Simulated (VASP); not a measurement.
# BAs in VASP: further runs

Runs on BAs. Level: PBE. Tasks: single point.

Everything below comes from runs of VASP 6.6.1. Logs are shortened: lines on timing, memory, paths and dates and some standing lists are left out, and cuts for length are marked.

## (1) The cell of the first run

The structure is cubic, space group F-43m (No. 216). The conventional cell has a = 4.777 Å, b = 4.777 Å, c = 4.777 Å, α = 90.00°, β = 90.00°, γ = 90.00°. Within 2.7 Å of As (site symmetry -43m) lie 4 B at 2.07 Å. Within 2.7 Å of B (site symmetry -43m) lie 4 As at 2.07 Å.

## (2) Single point, PBE

INCAR

```
SYSTEM = BAs
ALGO = Normal ; EDIFF = 1E-7
ENCUT = 520 ; GGA = PE
ISIF = 2 ; ISMEAR = -1
LASPH = .True. ; LCHARG = .False.
LREAL = .False. ; LWAVE = .False.
NBANDS = 11 ; NELM = 60
PREC = Accurate ; SIGMA = 0.05
```

KPOINTS

```
k-points
0
Gamma
  10 10 10
  0 0 0
```

POSCAR

```
BAs
1.0
    0.0000000000      2.3885000000      2.3885000000
    2.3885000000      0.0000000000      2.3885000000
    2.3885000000      2.3885000000      0.0000000000
As B
1 1
Direct
    0.7500000000      0.7500000000      0.7500000000
    0.0000000000      0.0000000000      0.0000000000
```

Potentials or basis: VASP PAW PBE potentials, release 64 (As, B).

Run with:

```
$ cat potpaw_PBE.64/As/POTCAR potpaw_PBE.64/B/POTCAR > POTCAR
$ mpirun -np 1 vasp_std > vasp.out
```

OUTCAR:

```text
SYSTEM = BAs
   EDIFF = 1E-7
   ENCUT = 520
   GGA = PE
   ISIF = 2
   ISMEAR = -1
   LASPH = .True.
   LREAL = .False.
   NELM = 60
   PREC = Accurate

 ion  position               nearest neighbor table
   1  0.750  0.750  0.750-   2 2.07   2 2.07   2 2.07   2 2.07
   2  0.000  0.000  0.000-   1 2.07   1 2.07   1 2.07   1 2.07

  LATTYP: Found a face centered cubic cell.
 ALAT       =     4.7770000000

  Lattice vectors:

 A1 = (   0.0000000000,   2.3885000000,   2.3885000000)
 A2 = (   2.3885000000,   0.0000000000,   2.3885000000)
 A3 = (   2.3885000000,   2.3885000000,   0.0000000000)

Analysis of symmetry for initial positions (statically):
=====================================================================
 Subroutine PRICEL returns:
 Original cell was already a primitive cell.

 Routine SETGRP: Setting up the symmetry group for a
 face centered cubic supercell.

 Subroutine GETGRP returns: Found 24 space group operations
 (whereof 24 operations were pure point group operations)
 out of a pool of 48 trial point group operations.

The static configuration has the point symmetry T_d .

Analysis of symmetry for dynamics (positions and initial velocities):
=====================================================================
 Subroutine PRICEL returns:
 Original cell was already a primitive cell.

 Routine SETGRP: Setting up the symmetry group for a
 face centered cubic supercell.

 Subroutine GETGRP returns: Found 24 space group operations
 (whereof 24 operations were pure point group operations)
 out of a pool of 48 trial point group operations.

The dynamic configuration has the point symmetry T_d .

 Subroutine INISYM returns: Found 24 space group operations
 (whereof 24 operations are pure point group operations),
 and found     1 'primitive' translations

----------------------------------------------------------------------------------------

                                     Primitive cell

  volume of cell :      27.2525

  direct lattice vectors                    reciprocal lattice vectors
     0.000000000  2.388500000  2.388500000    -0.209336404  0.209336404  0.209336404
     2.388500000  0.000000000  2.388500000     0.209336404 -0.209336404  0.209336404
     2.388500000  2.388500000  0.000000000     0.209336404  0.209336404 -0.209336404

  length of vectors
     3.377849094  3.377849094  3.377849094     0.362581287  0.362581287  0.362581287

  position of ions in fractional coordinates (direct lattice)
     0.750000000  0.750000000  0.750000000
     0.000000000  0.000000000  0.000000000

  ion indices of the primitive-cell ions
   primitive index   ion index
                 1           1
                 2           2

----------------------------------------------------------------------------------------

 KPOINTS: k-points

Automatic generation of k-mesh.
 Grid dimensions read from file:
 generate k-points for:   10   10   10

 Generating k-lattice:

  Cartesian coordinates                     Fractional coordinates (reciprocal lattice)
    -0.020933640  0.020933640  0.020933640     0.100000000  0.000000000  0.000000000
     0.020933640 -0.020933640  0.020933640     0.000000000  0.100000000  0.000000000
     0.020933640  0.020933640 -0.020933640     0.000000000  0.000000000  0.100000000

  Length of vectors
     0.036258129  0.036258129  0.036258129

  Shift w.r.t. Gamma in fractional coordinates (k-lattice)
     0.000000000  0.000000000  0.000000000

 Subroutine IBZKPT returns following result:
 ===========================================

 Found     47 irreducible k-points:

 Following reciprocal coordinates:
            Coordinates               Weight
  0.000000  0.000000  0.000000      1.000000
  0.100000  0.000000  0.000000      8.000000
  0.200000  0.000000  0.000000      8.000000
  0.300000  0.000000  0.000000      8.000000
  0.400000  0.000000  0.000000      8.000000
  0.500000  0.000000  0.000000      4.000000
[... 16 lines left out ...]
  0.300000  0.300000  0.000000      6.000000
  0.400000  0.300000  0.000000     24.000000
 [... further k-points ...]
   k-points           NKPTS =     47   k-points in BZ     NKDIM =     47   number of bands    NBANDS=     11
   number of dos      NEDOS =    301   number of ions     NIONS =      2
   total plane-waves  NPLWV =  21952
   dimension x,y,z NGX =    28 NGY =   28 NGZ =   28
   dimension x,y,z NGXF=    56 NGYF=   56 NGZF=   56
   ions per type =               1   1
   NGX,Y,Z   is equivalent  to a cutoff of  13.78, 13.78, 13.78 a.u.
   NGXF,Y,Z  is equivalent  to a cutoff of  27.56, 27.56, 27.56 a.u.
 SYSTEM =  BAs
   PREC   = accura    normal or accurate (medium, high low for compatibility)
   ISTART =      0    job   : 0-new  1-cont  2-samecut
   ICHARG =      2    charge: 1-file 2-atom 10-const
   ISPIN  =      1    spin polarized calculation?
   LNONCOLLINEAR =      F non collinear calculations
   LSORBIT =      F    spin-orbit coupling
   LASPH  =      T    aspherical Exc in radial PAW
   ENCUT  =  520.0 eV  38.22 Ry    6.18 a.u.   6.28  6.28  6.28*2*pi/ulx,y,z
   NELM   =     60;   NELMIN=  2; NELMDL= -5     # of ELM steps
   EDIFF  = 0.1E-06   stopping-criterion for ELM
   LREAL  =      F    real-space projection
   EDIFFG = 0.1E-05   stopping-criterion for IOM
   NSW    =      0    number of steps for IOM
   IBRION =     -1    ionic relax: 0-MD 1-quasi-New 2-CG
   NFREE  =      0    steps in history (QN), initial steepest desc. (CG)
   ISIF   =      2    stress and relaxation
   ISYM   =      2    0-nonsym 1-usesym 2-fastsym
   POTIM  = 0.5000    time-step for ionic-motion
   TEBEG  =    0.0;   TEEND  =   0.0 temperature during run
   PSTRESS=    0.0 pullay stress
   NELECT =       8.0000    total number of electrons
   NUPDOWN=      -1.0000    fix difference up-down
   EMIN   =  10.00;   EMAX   =-10.00  energy-range for DOS
   EFERMI =   0.00;   METHOD = LEGACY
   ISMEAR =    -1;   SIGMA  =   0.05  broadening in eV -4-tet -1-fermi 0-gaus
   EFERMI_NEDOS =   21; number of points for ismear=-14 and -15
   IALGO  =     38    algorithm
   IMIX   =      4    mixing-type and parameters
     AMIX     =   0.40;   BMIX     =  1.00
     AMIX_MAG =   1.60;   BMIX_MAG =  1.00
  volume/ion in A,a.u.               =      13.63        91.95
  Fermi-wavevector in a.u.,A,eV,Ry     =   1.088018  2.056057 16.106360  1.183784
  Thomas-Fermi vector in A             =   2.224191
   LORBIT       =      0    0 simple, 1 ext, 2 COOP (PROOUT), +10 PAW based schemes
   GGA     = PE    functional components
   LHFCALC =     F    Hartree Fock is set to
   AEXX    =    0.0000 exact exchange contribution
   IVDW    =     0    specifies the selected vdW correction
   LEPSILON=     F    determine dielectric tensor
   LRPA    =     F    only Hartree local field effects (RPA)
 non-spin polarized calculation
  energy-cutoff  :      520.00
  volume of cell :       27.25
 maximum number of plane-waves:       754
 NGX is ok and might be reduce to    28
   NGX = 13   NGY = 13   NGZ = 13

 number of electron       8.0000000 magnetization

 Free energy of the ion-electron system (eV)
  ---------------------------------------------------
  ext. energy  EPLUGINS =         0.00000000
  ---------------------------------------------------
  free energy    TOTEN  =       -11.40640282 eV

  energy without entropy =      -11.40640274  energy(sigma->0) =      -11.40640278

 E-fermi :   6.6967     XC(G=0): -10.5843

 val. band max:        6.1261798308   @ k =   0.0000   0.0000   0.0000
 cond. band min:       7.3017354547   @ k =   0.4000   0.4000   0.0000
 fundamental gap:      1.1755556239
 Fermi energy:         6.6966630574

 k-point     1 :       0.0000    0.0000    0.0000
  band No.  band energies     occupation
      1      -9.2750      2.00000
      2       6.1262      1.99998
      3       6.1262      1.99998
      4       6.1262      1.99998
      5       9.4027      0.00000
      6       9.4027      0.00000
      7       9.4027      0.00000
      8      10.8130      0.00000
      9      15.7091      0.00000
     10      19.0767      0.00000
     11      19.0767      0.00000

 k-point     2 :       0.1000    0.0000    0.0000
  band No.  band energies     occupation
      1      -9.1108      2.00000
      2       4.7308      2.00000
      3       5.8245      2.00000
      4       5.8245      2.00000
      5       9.5501      0.00000
      6       9.8000      0.00000
      7       9.8000      0.00000
      8      11.6848      0.00000
      9      16.3543      0.00000
     10      18.0092      0.00000
     11      18.0092      0.00000

 k-point     3 :       0.2000    0.0000    0.0000
  band No.  band energies     occupation
      1      -8.6265      2.00000
      2       2.3654      2.00000
      3       5.2498      2.00000
      4       5.2498      2.00000
      5       9.3350      0.00000
      6      10.5170      0.00000
      7      10.5170      0.00000
      8      13.3082      0.00000
      9      17.2897      0.00000
     10      17.2897      0.00000
     11      17.3528      0.00000

 k-point     4 :       0.3000    0.0000    0.0000
  band No.  band energies     occupation
      1      -7.8585      2.00000
      2       0.0737      2.00000
      3       4.7416      2.00000
      4       4.7416      2.00000
      5       9.0630      0.00000
      6      10.9191      0.00000
      7      10.9191      0.00000
      8      14.5733      0.00000
      9      17.4744      0.00000
     10      17.7372      0.00000
     11      17.7372      0.00000
[... 239 lines left out ...]
 k-point    22 :      -0.2000    0.2000    0.0000
  band No.  band energies     occupation
      1      -7.5950      2.00000
      2       0.6555      2.00000
      3       2.0530      2.00000
      4       4.8330      2.00000
      5      10.0596      0.00000
      6      11.2440      0.00000
      7      12.1364      0.00000
      8      13.1324      0.00000
      9      16.0106      0.00000
     10      18.7524      0.00000
     11      20.3076      0.00000

 k-point    23 :       0.3000    0.3000    0.0000
  band No.  band energies     occupation
      1      -7.3590      2.00000
      2       0.9137      2.00000
      3       2.9368      2.00000
      4       2.9368      2.00000
      5       7.5220      0.00000
      6       9.7837      0.00000
      7      14.5795      0.00000
      8      14.5795      0.00000
      9      17.1250      0.00000
     10      21.1915      0.00000
     11      21.2233      0.00000

 k-point    24 :       0.4000    0.3000    0.0000
  band No.  band energies     occupation
      1      -6.6309      2.00000
      2      -0.3315      2.00000
      3       2.1498      2.00000
      4       2.6400      2.00000
      5       7.8224      0.00000
      6       9.5221      0.00000
      7      14.9619      0.00000
      8      15.1947      0.00000
      9      18.1794      0.00000
     10      21.9433      0.00000
     11      21.9977      0.00000

 [... further k-points ...]
[... 5 lines left out ...]
  --------------------------------------------------------------------------------------
  -------------------------------------------------------------------------------------
  Total        0.5835159      0.5835159      0.5835159      0.0000000     -0.0000000      0.0000000
  in kB       34.3050096     34.3050096     34.3050096      0.0000000     -0.0000000      0.0000000
  external PRESSURE =      34.3050096 kB  Pullay stress =       0.0000000 kB

 VOLUME and BASIS-vectors are now :
 -----------------------------------------------------------------------------
  energy-cutoff  :      520.00
  volume of cell :       27.25
      direct lattice vectors                 reciprocal lattice vectors
     0.000000000  2.388500000  2.388500000    -0.209336404  0.209336404  0.209336404
     2.388500000  0.000000000  2.388500000     0.209336404 -0.209336404  0.209336404
     2.388500000  2.388500000  0.000000000     0.209336404  0.209336404 -0.209336404

 POSITION                                       TOTAL-FORCE (eV/Angst)
 -----------------------------------------------------------------------------------
      3.58275      3.58275      3.58275        -0.000000     -0.000000     -0.000000
      0.00000      0.00000      0.00000         0.000000      0.000000      0.000000
 -----------------------------------------------------------------------------------
    total drift:                                0.000000      0.000000      0.000000

  FREE ENERGIE OF THE ION-ELECTRON SYSTEM (eV)
  ---------------------------------------------------
  free  energy   TOTEN  =       -11.4064028237 eV

  energy  without entropy=      -11.4064027362  energy(sigma->0) =      -11.40640278
```

Wall time 31 s (1 thread of AMD EPYC 7R43 (Zen 3), shared host); peak memory 0.13 GiB.

Results:

- Free energy: -11.4064 eV
- Pressure: 3.4 GPa
- Band gap on the k mesh: 1.18 eV, indirect (least direct gap 3.28 eV)

Levels at points of the mesh, in eV from the valence-band top:
| k point | band 2 | band 3 | band 4 | band 5 | band 6 | band 7 |
| --- | --- | --- | --- | --- | --- | --- |
| (0.00, 0.00, 0.00) | 0.00 | 0.00 | 0.00 | 3.28 | 3.28 | 3.28 |
| (0.50, 0.00, 0.00) | -8.79 | -1.82 | -1.82 | 2.69 | 4.78 | 4.78 |
| (0.50, 0.50, 0.00) | -8.53 | -4.08 | -4.08 | 1.43 | 1.44 | 11.37 |

(Continued in part 2 of 3.)
